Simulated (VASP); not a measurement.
A run of VASP 6.6.1 is set up as follows.

Contents of INCAR:

```
PREC = Accurate ; ENCUT = 600
EDIFF = 1E-8 ; ISMEAR = 0
SIGMA = 0.01 ; LREAL = False
LASPH = True ; NELM = 120
ALGO = Normal ; ISIF = 3
LWAVE = False ; LCHARG = True
NBANDS = 15 ; IBRION = 6
NFREE = 2 ; POTIM = 0.015
NSW = 1 ; GGA_COMPAT = False
```

The input KPOINTS:

```
regular mesh
0
Gamma
  6 6 6
```

Contents of POSCAR:

```
KF
1.0
    3.2589550000      0.0000000000      0.0000000000
    0.0000000000      3.2589550000      0.0000000000
    0.0000000000      0.0000000000      3.2589550000
K F
1 1
Direct
    0.0000000000      0.0000000000      0.0000000000
    0.5000000000      0.5000000000      0.5000000000
```

Potentials or basis: VASP PAW LDA potentials, release 64 (K_sv, F).

Command:

```bash
$ cat potpaw_LDA.64/K_sv/POTCAR potpaw_LDA.64/F/POTCAR > POTCAR
$ mpirun -np 1 vasp_std > vasp.out
```

Estimate the elastic constants C11, C12, C44.

75, -7, 0 GPa.

Estimate the Voigt bulk modulus.

21 GPa.

What does it give for the highest phonon frequency at Γ, LO-TO splitting left out?

89 cm⁻¹.

Phonon frequencies in cm⁻¹ (negative: imaginary):
```tsv
q point	frequencies
(0.000, 0.000, 0.000)	-2 -2 -2 89 89 89
```

On the elastic constants: the cell is under a tension of 5.7 GPa (a pressure of −5.7 GPa), the mean of the first three numbers on the first "in kB" line of OUTCAR. With IBRION = 6, VASP's tables follow a convention in which the nine constants of the upper-left block (C11, C12, …, C33) lack the cell's pressure, while stability, moduli and sound speeds follow from the slopes of stress against strain, which include it. So 5.7 GPa was taken from those nine, and the others, such as C44, are unchanged. That makes C11 75 GPa in place of 81, and the Voigt bulk modulus 21 GPa in place of 26.

Caveat: the cell is under stress, which shifts elastic constants.

Run time: the LDA elastic-constant run behind this (2 atoms in its input) needed 3 min of wall time on one MPI rank of Intel Xeon Platinum 8488C (Sapphire Rapids). The host was shared with other jobs.
